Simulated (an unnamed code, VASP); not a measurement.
# Two plane-wave programs on BN

```
B N
1.0
    -0.00716    1.75590    1.75590
     1.75590   -0.00716    1.75590
     1.75590    1.75590   -0.00716
B N
1 1
Direct
  0.99989 0.99989 0.99989
  0.25011 0.25011 0.25011
```

Change from the starting cell: strained cell.

Alike in both runs: functional LDA; k mesh 9 × 9 × 9; occupations gaussian, width 0.02 eV; no spin polarisation.

The unnamed code relaxed the structure, and its values are those at the end. VASP's run is a single point on that final structure, the one shown.

|  | VASP | unnamed code |
| --- | --- | --- |
| version | VASP 6.6.1 | unnamed code |
| potentials or method | VASP PAW LDA potentials, release 64 (B, N), cutoff 600 eV | scalar-relativistic, plane waves, PAW |
| valence electrons in the cell | 8 | 8 |

```tsv
	VASP	unnamed code	unnamed code less VASP
gap on the k mesh at the Fermi level (eV)	4.57	4.58	+0.012
least direct gap on the mesh (eV)	8.98	8.99	+0.007
pressure (GPa)	24.0	22.7	-1.28
```

LDA's correlation is that of Perdew and Zunger in VASP and of Perdew and Wang (1992) in the unnamed code. The unnamed code's warnings: stress scf threshold loose.

How long it took:

- unnamed code: 0.9 s of wall time on 4 threads of an Intel Xeon 6975P-C (Granite Rapids), started by `dft run input.yaml --threads 4 --pin off --max-ram 10240MiB --backend cpu --events-out ev --progress --plain --runs-dir out`.

Each time is that of a single run on a shared host, so it is rough. The unnamed code's time covers its whole relaxation, of 4 steps. The unnamed code was a development build.
